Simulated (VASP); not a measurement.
WS2, 6 atoms in the cell. It takes space group P6_3/mmc (No. 194, hexagonal). Conventional cell: a = 3.180 Å, b = 3.180 Å, c = 12.500 Å, α = 90.00°, β = 90.00°, γ = 120.00°. Within 3.2 Å of W (site symmetry -6m2) lie 6 S at 2.45 Å and 6 W at 3.18 Å. Within 3.3 Å of S (site symmetry 3m) lie 3 W at 2.45 Å and 7 S at 3.18 to 3.25 Å. 

```yaml
Program: VASP 6.6.1
Task: single point
Functional: PBE
Dispersion: D3(BJ)
Potentials_or_basis: VASP PAW PBE potentials, release 64 (W_sv, S)
Cutoff: 500 eV
k_mesh: 6 × 6 × 2
Occupations: gaussian, width 0.1 eV
Spin: no spin polarisation
Dipole_correction: no
Further_INCAR_settings: ALGO = Normal; EDIFF = 1e-06; NBANDS = 35
```

Potentials or basis: VASP PAW PBE potentials, release 64 (W_sv, S).

Command:

```console
$ cat potpaw_PBE.64/W_sv/POTCAR potpaw_PBE.64/S/POTCAR > POTCAR
$ mpirun -np 1 vasp_std > vasp.out
```

Hardware: 1 thread of Intel(R) Xeon(R) Processor (Emerald Rapids), on a shared host.

Q: Estimate the wall time of this run.

A: Wall time 54 s on 1 thread of Intel(R) Xeon(R) Processor (Emerald Rapids), with other jobs on the host, peak memory 0.24 GiB. Counts: scf iterations 15, k points 14.
